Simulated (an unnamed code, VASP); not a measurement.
Two plane-wave programs on Zr4Cl

```
Zr Cl
1.0
    -2.31038    2.31038    4.23279
     2.31038   -2.31038    4.23279
     2.31038    2.31038   -4.23279
Zr Cl
4 1
Direct
  0.74815 0.74815 0.00000
  0.50000 0.00000 0.50000
  0.00000 0.50000 0.50000
  0.25185 0.25185 0.00000
  0.00000 0.00000 0.00000
```

Change from the starting cell: species swapped into the PbF4 type (I4/mmm, No. 139).

Alike in both runs: task single point; functional PBE; k mesh 6 × 6 × 6; occupations gaussian, width 0.1 eV; no spin polarisation.

```csv
,VASP,unnamed code
version,VASP 6.6.1,unnamed code
potentials or method,"VASP PAW PBE potentials, release 64 (Zr_sv, Cl)","scalar-relativistic, plane waves, PAW"
plane-wave cutoff (eV),520,420
valence electrons in the cell,55,55
```

|  | VASP | unnamed code | unnamed code less VASP |
| --- | --- | --- | --- |
| gap on the k mesh at the Fermi level (eV) | none | none | - |
| rms of the force components (eV/Å) | 2.158 | 2.142 | -0.0154 |

Atom by atom the forces differ by 0.015 eV/Å (rms over components). A gap of «none» marks a metal or a gap that the smearing closes. The functional is the same, so the differences come from potentials, cutoffs and numerics.

Time and hardware:

- unnamed code: 3.3 s of wall time on 1 thread of an Intel Xeon Platinum 8488C (Sapphire Rapids), started by `dft run input.yaml --threads 1 --pin off --max-ram 2560MiB --backend cpu --events-out ev --progress --plain --runs-dir out`.

Each time is that of a single run on a host shared with other jobs, which can slow it. A time includes anything else that the run computed. The unnamed code was a development build. These times show the scale of the cost.
